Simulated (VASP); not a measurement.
# Ba3PrBr (P6/mmm) in VASP: single point with PBE

Aim: the single point of Ba3PrBr with PBE.

All numbers are computed with VASP 6.6.1; they aren't measurements. Logs are shortened: lines on timing, memory, paths and dates and some standing lists are left out, and cuts for length are marked.

**1. The cell of the first run**

The structure is hexagonal, space group P6/mmm (No. 191). The conventional cell has a = 6.549 Å, b = 6.549 Å, c = 4.584 Å, α = 90.00°, β = 90.00°, γ = 120.00°. Ba (site symmetry mmm) has 2 Pr at 3.27 Å and 4 Ba at 3.27 Å and 4 Br at 4.00 Å within 4.3 Å. Pr (site symmetry 6/mmm) has 2 Br at 2.29 Å within 3.0 Å. Within 3.0 Å of Br (site symmetry 6/mmm) lie 2 Pr at 2.29 Å.

**2. Single point, PBE**

The input, INCAR:

```
SYSTEM = Ba3PrBr
PREC = Accurate
ENCUT = 520
EDIFF = 1E-7
ISMEAR = 0
SIGMA = 0.1
LREAL = .False.
LASPH = .True.
NELM = 100
ALGO = Normal
ISIF = 2
LWAVE = .False.
LCHARG = .False.
GGA = PE
NBANDS = 33
```

The input, KPOINTS:

```
regular mesh
0
Gamma
  3 3 4
  0 0 0
```

The input, POSCAR:

```
Ba3PrBr
1.0
    6.5491401800      0.0000000000      0.0000000000
   -3.2745700900      5.6717217700      0.0000000000
    0.0000000000      0.0000000000      4.5835773300
Ba Pr Br
3 1 1
Direct
    0.5000000000      0.0000000000      0.0000000000
    0.0000000000      0.5000000000      0.0000000000
    0.5000000000      0.5000000000      0.0000000000
    0.0000000000      0.0000000000      0.0000000000
    0.0000000000      0.0000000000      0.5000000000
```

Potentials or basis: VASP PAW PBE potentials, release 64 (Ba_sv, Pr, Br).

Launch:

```bash
cat potpaw_PBE.64/Ba_sv/POTCAR potpaw_PBE.64/Pr/POTCAR potpaw_PBE.64/Br/POTCAR > POTCAR
mpirun -np 1 vasp_std > vasp.out
```

OUTCAR:

```text
SYSTEM = Ba3PrBr
   PREC = Accurate
   ENCUT = 520
   EDIFF = 1E-7
   ISMEAR = 0
   LREAL = .False.
   LASPH = .True.
   NELM = 100
   ISIF = 2
   GGA = PE

 ion  position               nearest neighbor table
   1  0.500  0.000  0.000-   4 3.27   4 3.27   2 3.27   3 3.27   3 3.27   2 3.27
   2  0.000  0.500  0.000-   3 3.27   3 3.27   4 3.27   4 3.27   1 3.27   1 3.27
   3  0.500  0.500  0.000-   2 3.27   2 3.27   4 3.27   1 3.27   1 3.27   4 3.27
   4  0.000  0.000  0.000-   5 2.29   5 2.29   1 3.27   1 3.27   3 3.27   2 3.27   2 3.27   3 3.27

   5  0.000  0.000  0.500-   4 2.29   4 2.29

  LATTYP: Found a hexagonal cell.
 ALAT       =     6.5491401800
 C/A-ratio  =     0.6998746712

  Lattice vectors:

 A1 = (   6.5491401800,   0.0000000000,   0.0000000000)
 A2 = (  -3.2745700900,   5.6717217700,   0.0000000000)
 A3 = (   0.0000000000,   0.0000000000,   4.5835773300)

Analysis of symmetry for initial positions (statically):
=====================================================================
 Subroutine PRICEL returns:
 Original cell was already a primitive cell.

 Routine SETGRP: Setting up the symmetry group for a
 hexagonal supercell.

 Subroutine GETGRP returns: Found 24 space group operations
 (whereof 24 operations were pure point group operations)
 out of a pool of 24 trial point group operations.

The static configuration has the point symmetry D_6h.

Analysis of symmetry for dynamics (positions and initial velocities):
=====================================================================
 Subroutine PRICEL returns:
 Original cell was already a primitive cell.

 Routine SETGRP: Setting up the symmetry group for a
 hexagonal supercell.

 Subroutine GETGRP returns: Found 24 space group operations
 (whereof 24 operations were pure point group operations)
 out of a pool of 24 trial point group operations.

The dynamic configuration has the point symmetry D_6h.

 Subroutine INISYM returns: Found 24 space group operations
 (whereof 24 operations are pure point group operations),
 and found     1 'primitive' translations

----------------------------------------------------------------------------------------

                                     Primitive cell

  volume of cell :     170.2565

  direct lattice vectors                    reciprocal lattice vectors
     6.549140180  0.000000000  0.000000000     0.152691800  0.088156652  0.000000000
    -3.274570090  5.671721770  0.000000000     0.000000000  0.176313303  0.000000000
     0.000000000  0.000000000  4.583577330     0.000000000  0.000000000  0.218170204

  length of vectors
     6.549140180  6.549140181  4.583577330     0.176313303  0.176313303  0.218170204

  position of ions in fractional coordinates (direct lattice)
     0.500000000  0.000000000  0.000000000
     0.000000000  0.500000000  0.000000000
     0.500000000  0.500000000  0.000000000
     0.000000000  0.000000000  0.000000000
     0.000000000  0.000000000  0.500000000

  ion indices of the primitive-cell ions
   primitive index   ion index
                 1           1
                 2           2
                 3           3
                 4           4
                 5           5

----------------------------------------------------------------------------------------

 KPOINTS: regular mesh

Automatic generation of k-mesh.
 Grid dimensions read from file:
 generate k-points for:    3    3    4

 Generating k-lattice:

  Cartesian coordinates                     Fractional coordinates (reciprocal lattice)
     0.050897267  0.029385551  0.000000000     0.333333333  0.000000000  0.000000000
     0.000000000  0.058771101  0.000000000     0.000000000  0.333333333  0.000000000
     0.000000000  0.000000000  0.054542551     0.000000000  0.000000000  0.250000000

  Length of vectors
     0.058771101  0.058771101  0.054542551

  Shift w.r.t. Gamma in fractional coordinates (k-lattice)
     0.000000000  0.000000000  0.000000000

 Subroutine IBZKPT returns following result:
 ===========================================

 Found      9 irreducible k-points:

 Following reciprocal coordinates:
            Coordinates               Weight
  0.000000  0.000000  0.000000      1.000000
  0.333333 -0.000000  0.000000      6.000000
  0.333333  0.333333  0.000000      2.000000
  0.000000  0.000000  0.250000      2.000000
  0.333333 -0.000000  0.250000     12.000000
  0.333333  0.333333  0.250000      4.000000
  0.000000  0.000000  0.500000      1.000000
  0.333333 -0.000000  0.500000      6.000000
  0.333333  0.333333  0.500000      2.000000
   k-points           NKPTS =      9   k-points in BZ     NKDIM =      9   number of bands    NBANDS=     33
   number of dos      NEDOS =    301   number of ions     NIONS =      5
   total plane-waves  NPLWV =  90000
   dimension x,y,z NGX =    50 NGY =   50 NGZ =   36
   dimension x,y,z NGXF=   100 NGYF=  100 NGZF=   72
   ions per type =               3   1   1
   NGX,Y,Z   is equivalent  to a cutoff of  12.69, 12.69, 13.06 a.u.
   NGXF,Y,Z  is equivalent  to a cutoff of  25.38, 25.38, 26.11 a.u.
 SYSTEM =  Ba3PrBr
   PREC   = accura    normal or accurate (medium, high low for compatibility)
   ISTART =      0    job   : 0-new  1-cont  2-samecut
   ICHARG =      2    charge: 1-file 2-atom 10-const
   ISPIN  =      1    spin polarized calculation?
   LNONCOLLINEAR =      F non collinear calculations
   LSORBIT =      F    spin-orbit coupling
   LASPH  =      T    aspherical Exc in radial PAW
   ENCUT  =  520.0 eV  38.22 Ry    6.18 a.u.  12.18 12.18  8.52*2*pi/ulx,y,z
   NELM   =    100;   NELMIN=  2; NELMDL= -5     # of ELM steps
   EDIFF  = 0.1E-06   stopping-criterion for ELM
   LREAL  =      F    real-space projection
   EDIFFG = 0.1E-05   stopping-criterion for IOM
   NSW    =      0    number of steps for IOM
   IBRION =     -1    ionic relax: 0-MD 1-quasi-New 2-CG
   NFREE  =      0    steps in history (QN), initial steepest desc. (CG)
   ISIF   =      2    stress and relaxation
   ISYM   =      2    0-nonsym 1-usesym 2-fastsym
   POTIM  = 0.5000    time-step for ionic-motion
   TEBEG  =    0.0;   TEEND  =   0.0 temperature during run
   PSTRESS=    0.0 pullay stress
   NELECT =      50.0000    total number of electrons
   NUPDOWN=      -1.0000    fix difference up-down
   EMIN   =  10.00;   EMAX   =-10.00  energy-range for DOS
   EFERMI =   0.00;   METHOD = LEGACY
   ISMEAR =     0;   SIGMA  =   0.10  broadening in eV -4-tet -1-fermi 0-gaus
   EFERMI_NEDOS =   21; number of points for ismear=-14 and -15
   IALGO  =     38    algorithm
   IMIX   =      4    mixing-type and parameters
     AMIX     =   0.40;   BMIX     =  1.00
     AMIX_MAG =   1.60;   BMIX_MAG =  1.00
  volume/ion in A,a.u.               =      34.05       229.79
  Fermi-wavevector in a.u.,A,eV,Ry     =   1.088170  2.056344 16.110860  1.184115
  Thomas-Fermi vector in A             =   2.224346
   LORBIT       =      0    0 simple, 1 ext, 2 COOP (PROOUT), +10 PAW based schemes
   GGA     = PE    functional components
   LHFCALC =     F    Hartree Fock is set to
   AEXX    =    0.0000 exact exchange contribution
   IVDW    =     0    specifies the selected vdW correction
   LEPSILON=     F    determine dielectric tensor
   LRPA    =     F    only Hartree local field effects (RPA)
 non-spin polarized calculation
 Gauss-broadening in eV      SIGMA  =   0.10
  energy-cutoff  :      520.00
  volume of cell :      170.26
 maximum number of plane-waves:      4602
 NGX is ok and might be reduce to    50
   NGX = 25   NGY = 25   NGZ = 17

 number of electron      50.0000000 magnetization

 Free energy of the ion-electron system (eV)
  ---------------------------------------------------
  ext. energy  EPLUGINS =         0.00000000
  ---------------------------------------------------
  free energy    TOTEN  =        -6.25122167 eV

  energy without entropy =       -6.16683000  energy(sigma->0) =       -6.20902583

 E-fermi :   4.4999     XC(G=0):  -9.2220

 val. band max:        4.4865284317   @ k =   0.3333   0.3333   0.0000
 cond. band min:       4.5063576775   @ k =   0.0000   0.0000   0.5000
 fundamental gap:      0.0198292458
 Fermi energy:         4.4998660958

 k-point     1 :       0.0000    0.0000    0.0000
  band No.  band energies     occupation
      1     -31.3043      2.00000
      2     -24.3036      2.00000
      3     -23.6835      2.00000
      4     -23.6835      2.00000
      5     -15.1202      2.00000
      6     -13.8386      2.00000
[... 25 lines left out ...]
     32       4.9966      0.00000
     33       5.3270      0.00000

 k-point     2 :       0.3333   -0.0000    0.0000
  band No.  band energies     occupation
      1     -31.3030      2.00000
      2     -24.1934      2.00000
      3     -23.8297      2.00000
      4     -23.6875      2.00000
      5     -15.1181      2.00000
      6     -13.7387      2.00000
[... 25 lines left out ...]
     32       5.1581      0.00000
     33       5.3786      0.00000

 k-point     3 :       0.3333    0.3333    0.0000
  band No.  band energies     occupation
      1     -31.3023      2.00000
      2     -24.0239      2.00000
      3     -24.0239      2.00000
      4     -23.6825      2.00000
      5     -15.1171      2.00000
      6     -13.5826      2.00000
[... 25 lines left out ...]
     32       5.1749      0.00000
     33       5.4704      0.00000

 k-point     4 :       0.0000    0.0000    0.2500
  band No.  band energies     occupation
      1     -31.2907      2.00000
      2     -24.2982      2.00000
      3     -23.6790      2.00000
      4     -23.6790      2.00000
      5     -16.4010      2.00000
      6     -13.8113      2.00000
[... 25 lines left out ...]
     32       4.9972      0.00000
     33       5.1225      0.00000

 k-point     5 :       0.3333   -0.0000    0.2500
  band No.  band energies     occupation
      1     -31.2894      2.00000
      2     -24.1881      2.00000
      3     -23.8250      2.00000
      4     -23.6830      2.00000
      5     -16.3994      2.00000
      6     -13.7116      2.00000
[... 25 lines left out ...]
     32       5.0816      0.00000
     33       5.2595      0.00000

 k-point     6 :       0.3333    0.3333    0.2500
  band No.  band energies     occupation
      1     -31.2887      2.00000
      2     -24.0188      2.00000
      3     -24.0188      2.00000
      4     -23.6781      2.00000
      5     -16.3986      2.00000
      6     -13.5558      2.00000
[... 25 lines left out ...]
     32       5.8650      0.00000
     33       6.1777      0.00000

 k-point     7 :       0.0000    0.0000    0.5000
  band No.  band energies     occupation
      1     -31.2770      2.00000
      2     -24.2928      2.00000
      3     -23.6746      2.00000
      4     -23.6746      2.00000
      5     -17.0612      2.00000
      6     -13.7835      2.00000
[... 25 lines left out ...]
     32       4.9978      0.00000
     33       5.6787      0.00000

 k-point     8 :       0.3333   -0.0000    0.5000
  band No.  band energies     occupation
      1     -31.2757      2.00000
      2     -24.1827      2.00000
      3     -23.8203      2.00000
      4     -23.6786      2.00000
      5     -17.0595      2.00000
      6     -13.6840      2.00000
[... 25 lines left out ...]
     32       5.1496      0.00000
     33       5.5049      0.00000

 k-point     9 :       0.3333    0.3333    0.5000
  band No.  band energies     occupation
      1     -31.2750      2.00000
      2     -24.0138      2.00000
      3     -24.0138      2.00000
      4     -23.6736      2.00000
      5     -17.0587      2.00000
      6     -13.5286      2.00000
[... 25 lines left out ...]
     32       5.8707      0.00000
     33       6.2457      0.00000

------------------------ aborting loop because EDIFF is reached ----------------------------------------

  FORCE on cell =-STRESS in cart. coord.  units (eV):
  Direction    XX          YY          ZZ          XY          YZ          ZX
  --------------------------------------------------------------------------------------
  -------------------------------------------------------------------------------------
  Total       12.0849172     12.0849172     34.9964808      0.0000000      0.0000000      0.0000000
  in kB      113.7235729    113.7235730    329.3299210      0.0000000      0.0000000      0.0000000
  external PRESSURE =     185.5923556 kB  Pullay stress =       0.0000000 kB

 VOLUME and BASIS-vectors are now :
 -----------------------------------------------------------------------------
  energy-cutoff  :      520.00
  volume of cell :      170.26
      direct lattice vectors                 reciprocal lattice vectors
     6.549140180  0.000000000  0.000000000     0.152691800  0.088156652  0.000000000
    -3.274570090  5.671721770  0.000000000     0.000000000  0.176313303  0.000000000
     0.000000000  0.000000000  4.583577330     0.000000000  0.000000000  0.218170204

 POSITION                                       TOTAL-FORCE (eV/Angst)
 -----------------------------------------------------------------------------------
      3.27457      0.00000      0.00000         0.000000      0.000000      0.000000
     -1.63729      2.83586      0.00000        -0.000000      0.000000      0.000000
      1.63729      2.83586      0.00000        -0.000000      0.000000      0.000000
      0.00000      0.00000      0.00000        -0.000000      0.000000      0.000000
      0.00000      0.00000      2.29179        -0.000000      0.000000      0.000000
 -----------------------------------------------------------------------------------
    total drift:                               -0.000000      0.000000     -0.000000

  FREE ENERGIE OF THE ION-ELECTRON SYSTEM (eV)
  ---------------------------------------------------
  free  energy   TOTEN  =        -6.2512216695 eV

  energy  without entropy=       -6.1668299981  energy(sigma->0) =       -6.20902583
```

Run time: 2.3 min. Hardware: 1 thread of Intel Xeon Platinum 8488C (Sapphire Rapids), shared host; peak memory 0.32 GiB.

What came out:

| Property | Result |
| --- | --- |
| Free energy | -6.2512 eV |
| Pressure | 18.6 GPa |
| Band gap on the k mesh | zero (band 25 reaches 4.69 eV, above the bottom of band 26 at 3.63 eV) |

Levels at points of the mesh, in eV from the Fermi level:
```
           k point  band 23  band 24  band 25  band 26  band 27  band 28
(0.00, 0.00, 0.00)    -1.53    -1.53    -0.87    -0.87    -0.28     0.20
(0.00, 0.00, 0.50)    -1.28    -1.28    -0.75     0.01     0.28     0.28
```

Caveat: the k points lie up to 0.37 Å⁻¹ apart; spin-orbit coupling is left out, which moves the levels of the heavy elements; the run has no spin polarisation; without U or exact exchange the f levels are misplaced, which can close gaps and shift moments and volumes. Spin polarisation is off, so any magnetic state and its effect on volume and gap are missing.
